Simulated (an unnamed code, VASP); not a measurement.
## One calculation of HPbNO4, two programs

The input INCAR:

```
PREC = Accurate
ENCUT = 520
EDIFF = 1E-6
ISMEAR = -1
SIGMA = 0.05
LREAL = False
LASPH = True
NELM = 80
ALGO = Normal
ISIF = 2
LWAVE = False
LCHARG = False
GGA = PE
NBANDS = 31
```

Contents of KPOINTS:

```
Automatic mesh
0
Gamma
  7 7 5
```

POSCAR

```
HPbNO4
1.0
    4.2319123346      0.0000000000      0.0000000000
    2.0351092644      3.8649480258      0.0000000000
    2.0604157593      1.2874704455      6.3229193580
H Pb N O
1 1 1 4
Direct
    0.8914500000      0.6820200000      0.6279600000
    0.1442600000      0.9287200000      0.8835200000
    0.2567000000      0.2886100000      0.3017100000
    0.8310800000      0.6505600000      0.7840500000
    0.3869400000      0.2238000000      0.1129500000
    0.3110400000      0.0357600000      0.4585600000
    0.0772600000      0.6063300000      0.3227500000
```

Contents of input.yaml:

```yaml
crystal:
  lattice:
    - [4.2319123346, 0.0, 0.0]
    - [2.0351092644, 3.8649480258, 0.0]
    - [2.0604157593, 1.2874704455, 6.322919358]
  atoms:
    - { symbol: H, position: [0.89145, 0.68202, 0.62796] }
    - { symbol: Pb, position: [0.14426, 0.92872, 0.88352] }
    - { symbol: "N", position: [0.2567, 0.28861, 0.30171] }
    - { symbol: O, position: [0.83108, 0.65056, 0.78405] }
    - { symbol: O, position: [0.38694, 0.2238, 0.11295] }
    - { symbol: O, position: [0.31104, 0.03576, 0.45856] }
    - { symbol: O, position: [0.07726, 0.60633, 0.32275] }
hamiltonian:
  xc: pbe
  pseudopotentials: { kind: paw }
kpoints:
  mp_grid: { grid: [7, 7, 5] }
scf:
  occupations: { method: fermi_dirac, width: 0.05 }
output:
  forces: true
  stress: true
  eigenvalues: true
```

Alike in both runs: task single point; functional PBE; k mesh 7 × 7 × 5; occupations fermi-dirac, width 0.05 eV; no spin polarisation.

```csv
,VASP,unnamed code
version,VASP 6.6.1,unnamed code
potentials or method,"VASP PAW PBE potentials, release 64 (H, Pb_d, N, O)",unnamed-code PAW
plane-wave cutoff (eV),520,420
valence electrons in the cell,44,44
```

VASP gave:

```
gap on the k mesh at the Fermi level (eV)                     : 2.77
least direct gap on the mesh (eV)                             : 2.80
pressure (GPa)                                                : -1.3
traceless stress, the component that is largest in VASP (GPa) : 0.37
rms of the force components (eV/Å)                            : 0.068
```

Task: What did the unnamed code give for the same quantities?

Result: gap on the k mesh at the Fermi level (eV): 2.80; least direct gap on the mesh (eV): 2.82; pressure (GPa): -1.8; traceless stress, the component that is largest in VASP (GPa): 1.12; rms of the force components (eV/Å): 0.199.

Atom by atom the forces differ by 0.141 eV/Å (rms over components). One of these differences is far larger than is usual between the two programs; its cause wasn't traced. The functional is the same, so the differences come from potentials, cutoffs and numerics.

Neither program's run includes spin-orbit coupling. Noted on VASP's run: the standard files for N, O and F lose accuracy on very short bonds. Noted on the unnamed code's run: odd divisions of the mesh miss points on the zone boundary, where band edges often lie, so the gap on the mesh can be too wide.

Cost of the runs:

- unnamed code: 4.5 s of wall time on 8 threads of an Arm Neoverse V2, started by `dft run input.yaml --threads 8 --pin off --max-ram 20480MiB --backend cpu --events-out ev --progress --plain --runs-dir out`.

Each time is that of a single run on a shared host, so it is rough. A time includes anything else that the run computed. The unnamed code was a development build.
